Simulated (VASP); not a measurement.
Input of a VASP 6.6.1 run:

POSCAR

```
BaAuS2
1.0
    4.7705010000      0.0000000000      0.0000000000
    0.0000000000      9.3290950000      0.0000000000
    0.0361600000      0.0000000000      4.7741650000
Ba Au S
2 2 4
Direct
    0.7500000000      0.1976000000      0.2500000000
    0.2500000000      0.8024000000      0.7500000000
    0.7500000000      0.5938000000      0.2500000000
    0.2500000000      0.4062000000      0.7500000000
    0.7500000000      0.8490000000      0.2500000000
    0.2500000000      0.1510000000      0.7500000000
    0.2500000000      0.5000000000      0.2500000000
    0.7500000000      0.5000000000      0.7500000000
```

Contents of INCAR.step1:

```
SYSTEM = BaAuS2
PREC = Accurate ; ENCUT = 520
ISMEAR = -1 ; SIGMA = 0.1
LREAL = .FALSE. ; LASPH = .TRUE.
NELM = 80 ; NBANDS = 43
GGA = PE ; ALGO = Normal
EDIFF = 1E-4 ; LWAVE = .TRUE.
LCHARG = .FALSE.
```

File INCAR.step2:

```
SYSTEM = BaAuS2
PREC = Accurate ; ENCUT = 520
EDIFF = 1E-7 ; ISMEAR = -1
SIGMA = 0.1 ; LREAL = .FALSE.
LASPH = .TRUE. ; NELM = 80
ALGO = Normal ; ISIF = 2
LWAVE = .FALSE. ; LCHARG = .FALSE.
METAGGA = R2SCAN ; LMIXTAU = .TRUE.
NBANDS = 43 ; ISTART = 1
```

Contents of KPOINTS:

```
regular mesh
0
G
  4 2 4
  0 0 0
```

Potentials or basis: VASP PAW PBE potentials, release 64 (Ba_sv, Au, S).

Launch:

```sh
$ cat potpaw_PBE.64/Ba_sv/POTCAR potpaw_PBE.64/Au/POTCAR potpaw_PBE.64/S/POTCAR > POTCAR
$ cp INCAR.step1 INCAR
$ mpirun -np 1 vasp_std > vasp.out
$ cp INCAR.step2 INCAR
$ mpirun -np 1 vasp_std > vasp.out
```

(1) Estimate the band gap on the k mesh.

(2) What does it give for the largest force?

(3) Predict the pressure.

## Answers

(1) zero (bands 33 and 34 overlap by 1.70 eV).

(2) 1.210 eV/Å.

(3) -0.6 GPa.

Caveat: the PAW data sets were made with another functional, which shifts forces and pressure a little; spin-orbit coupling is left out, which moves the levels of the heavy elements.

The r2SCAN single point behind this (8 atoms in its input) needed 11 min of wall time on one MPI rank of Intel Xeon Platinum 8259CL (Skylake/Cascade Lake). The host was shared with other jobs.
